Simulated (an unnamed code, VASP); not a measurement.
One calculation of Ru, two programs

The input INCAR:

```
SYSTEM = Ru
PREC     = Accurate       ! precision mode
ENCUT    = 520            ! plane-wave cutoff, eV
EDIFF    = 1E-7           ! SCF threshold, eV
ISMEAR   = 0              ! smearing method
SIGMA    = 0.15           ! smearing width, eV
LREAL    = .FALSE.        ! projectors in reciprocal space
LASPH    = .TRUE.         ! aspherical terms in the spheres
NELM     = 100            ! most SCF steps
ALGO     = Fast           ! electronic algorithm
ISIF     = 2              ! what is computed and relaxed
LWAVE    = .FALSE.        ! write WAVECAR
LCHARG   = .TRUE.         ! write CHGCAR
GGA      = PS             ! functional
LELF     = .TRUE.         ! ELF
LVHAR    = .TRUE.       
NBANDS   = 21             ! bands
```

File KPOINTS:

```
Automatic mesh
0
G
  24 24 12
  0 0 0
```

File POSCAR:

```
Ru
1.0
    2.7057993342      0.0000000000      0.0000000000
   -1.3528996671      2.3432909610      0.0000000000
    0.0000000000      0.0000000000      3.9607575000
Ru
2
Direct
    0.3333333333      0.6666666667      0.2500000000
    0.6666666667      0.3333333333      0.7500000000
```

Input for the unnamed code:

```yaml
crystal:
  lattice:
    - [2.7057993342, 0.0, 0.0]
    - [-1.3528996671, 2.343290961, 0.0]
    - [0.0, 0.0, 3.9607575]
  atoms:
    - { symbol: Ru, position: [0.3333333333, 0.6666666667, 0.25] }
    - { symbol: Ru, position: [0.6666666667, 0.3333333333, 0.75] }
basis:
  ecutwfc: 420
kpoints:
  mp_grid: { grid: [24, 24, 12] }
hamiltonian:
  xc: pbesol
scf:
  occupations: { method: gaussian, width: 0.15 }
output:
  forces: true
  stress: true
  eigenvalues: true
```

Change from the starting cell: strain -0.0750 x Voigt [0, 0, 1, 0, 0, 0], atoms carried along.

Alike in both runs: task single point; functional PBEsol; k mesh 24 × 24 × 12; occupations gaussian, width 0.15 eV; no spin polarisation.

|  | VASP | unnamed code |
| --- | --- | --- |
| version | VASP 6.6.1 | unnamed code |
| potentials or method | VASP PAW PBE potentials, release 64 (Ru_pv) | scalar-relativistic, plane waves, PAW |
| plane-wave cutoff (eV) | 520 | 420 |
| valence electrons in the cell | 28 | 32 |

|  | VASP | unnamed code | unnamed code less VASP |
| --- | --- | --- | --- |
| gap on the k mesh at the Fermi level (eV) | none | none | - |
| pressure (GPa) | 27.7 | 27.5 | -0.17 |
| traceless stress, the component that is largest in VASP (GPa) | 29.29 | 29.20 | -0.095 |

VASP's potentials were made for PBE, not for PBEsol. A gap of «none» marks a metal or a gap that the smearing closes. With one functional, cell and mesh, what is left measures potentials, basis and numerics. VASP's potentials hold 28 valence electrons a cell and the unnamed code's 32, so a difference there can come from the potentials and not from the codes.

Run times:

- unnamed code: 16 s of wall time on 1 thread of an Intel Xeon at 2.5 GHz (Skylake/Cascade Lake), started by `dft run input.yaml --threads 1 --pin off --max-ram 2560MiB --backend cpu --events-out ev --progress --plain --runs-dir out`.

Each run was timed once on a shared host, so it is rough. A run may also have computed things that aren't shown. The unnamed code was a development build. These times show the scale of the cost.
